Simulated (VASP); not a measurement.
Set up this calculation in VASP 6.6.1, as the native input.

* Task: single point
* Functional: PBEsol
* Potentials or basis: VASP PAW PBE potentials, release 64 (V_sv, N)
* Cutoff: 520 eV
* k mesh: 8 × 8 × 8, shifted
* Occupations: gaussian, width 0.1 eV
* Spin: no spin polarisation
* Dipole correction: no
* Further INCAR settings: ALGO = Normal; EDIFF = 1e-06; NBANDS = 32

The structure of VN2 lies in POSCAR:

```
VN2
1.0
   -2.1507500000      2.1507500000      2.4913500000
    2.1507500000     -2.1507500000      2.4913500000
    2.1507500000      2.1507500000     -2.4913500000
V N
2 4
Direct
    0.2500000000      0.2500000000      0.0000000000
    0.7500000000      0.7500000000      0.0000000000
    0.1151000000      0.6151000000      0.7302000000
    0.6151000000      0.8849000000      0.5000000000
    0.8849000000      0.3849000000      0.2698000000
    0.3849000000      0.1151000000      0.5000000000
```

One way to write it, as run:

INCAR

```
PREC = Accurate
ENCUT = 520
EDIFF = 1E-6
ISMEAR = 0
SIGMA = 0.1
LREAL = F
LASPH = T
NELM = 100
ALGO = Normal
ISIF = 2
LWAVE = F
LCHARG = F
GGA = PS
NBANDS = 32
```

KPOINTS

```
Automatic mesh
0
Gamma
  8 8 8
  0.5 0.5 0.5
```

Potentials or basis: VASP PAW PBE potentials, release 64 (V_sv, N).

Command:

```console
$ cat potpaw_PBE.64/V_sv/POTCAR potpaw_PBE.64/N/POTCAR > POTCAR
$ mpirun -np 1 vasp_std > vasp.out
```

It gave:

```json
{
 "Pressure": "-10.9 GPa",
 "Largest force": "0.376 eV/Å",
 "Band gap on the k mesh": "zero (band 23 reaches 11.49 eV, above the bottom of band 24 at 11.26 eV)"
}
```

Caveat: the PAW data sets were made with another functional, which shifts forces and pressure a little; the run has no spin polarisation.

It took 55 s on 1 thread of AMD EPYC 9R45 96-Core Processor (Zen 5) (shared host), peak memory 0.18 GiB.
